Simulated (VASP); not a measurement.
## Al15CuN16 (a cell with a defect): single point with LDA

The system is Al15CuN16 (a cell with a defect).

```
Al Cu N
1.0
     6.25951    0.00000    0.00000
    -3.12976    5.42090    0.00000
     0.00000    0.00000   10.03481
Al Cu N
15 1 16
Direct
  0.33348 0.16654 0.25367
  0.33353 0.16660 0.74720
  0.16727 0.33259 0.99315
  0.33382 0.66359 0.25301
  0.17304 0.83572 0.49614
  0.33269 0.66391 0.74714
  0.16789 0.83317 0.99990
  0.83619 0.16600 0.25304
  0.66470 0.32742 0.49615
  0.83610 0.16726 0.74713
  0.66690 0.33205 0.99986
  0.83460 0.66542 0.25086
  0.66566 0.83468 0.49636
  0.83407 0.66599 0.74633
  0.66690 0.83300 0.99937
  0.16294 0.33729 0.50900
  0.34048 0.15993 0.43581
  0.16900 0.33078 0.18386
  0.33528 0.16456 0.93992
  0.16864 0.33149 0.71468
  0.34503 0.68766 0.43483
  0.16698 0.83005 0.18712
  0.33499 0.67213 0.94010
  0.16863 0.83186 0.68963
  0.81269 0.15528 0.43489
  0.67011 0.33307 0.18707
  0.82759 0.16462 0.93997
  0.66825 0.33138 0.68962
  0.83359 0.66675 0.43883
  0.67001 0.82988 0.18652
  0.83274 0.66696 0.93744
  0.66826 0.83164 0.69043
```

```json
{"Program": "VASP 6.6.1", "Task": "single point", "Functional": "LDA", "Potentials or basis": "VASP PAW LDA potentials, release 64 (Al, Cu, N)", "Cutoff": "520 eV", "k mesh": "1 × 1 × 1, shifted", "Occupations": "fermi-dirac, width 0.01 eV", "Spin": "no spin polarisation", "Dipole correction": "no", "Charge": "-2", "Further INCAR settings": "LREAL = Auto; ALGO = Normal; EDIFF = 1e-06; NBANDS = 90; NELECT = 138.0"}
```

```
Largest force : 0.313 eV/Å
```

Forces on the atoms (eV/Å):
```
Al   0.096 -0.051  0.026
Al   0.106 -0.063  0.020
Al  -0.114  0.061  0.027
Al   0.089 -0.050  0.029
Al  -0.092  0.123 -0.033
Al   0.126 -0.090  0.030
Al  -0.103  0.066  0.014
Al   0.095 -0.046  0.029
Al  -0.153  0.005 -0.033
Al   0.147 -0.064  0.022
Al  -0.121  0.043  0.013
Al   0.093 -0.051  0.006
Al  -0.090  0.044  0.050
Al   0.119 -0.073  0.023
Al  -0.117  0.055  0.019
Cu   0.057 -0.030 -0.043
N    0.073 -0.044  0.118
N   -0.170  0.101 -0.004
N    0.180 -0.095  0.015
N   -0.216  0.115 -0.195
N    0.010 -0.241  0.024
N   -0.156  0.078 -0.017
N    0.183 -0.110 -0.046
N   -0.151  0.083  0.026
N    0.208  0.113  0.017
N   -0.156  0.090 -0.011
N    0.193 -0.082 -0.030
N   -0.150  0.097  0.028
N    0.143 -0.081 -0.029
N   -0.137  0.079  0.002
N    0.167 -0.082 -0.005
N   -0.159  0.099 -0.089
```

Levels at points of the mesh, in eV from the Fermi level:
| k point | band 67 | band 68 | band 69 | band 70 | band 71 | band 72 |
| --- | --- | --- | --- | --- | --- | --- |
| (0.25, 0.25, 0.25) | -0.55 | -0.33 | -0.24 | 2.70 | 3.25 | 3.34 |

It took 7.4 min on 1 thread of Intel Xeon 8481C, with other jobs on the host, peak memory 0.41 GiB.

Caveat: the k points lie up to 0.58 Å⁻¹ apart; the cell carries a net charge on a neutralising background, which shifts energy and pressure; the cell is charged against a uniform background, so pressure and absolute levels hang on convention.
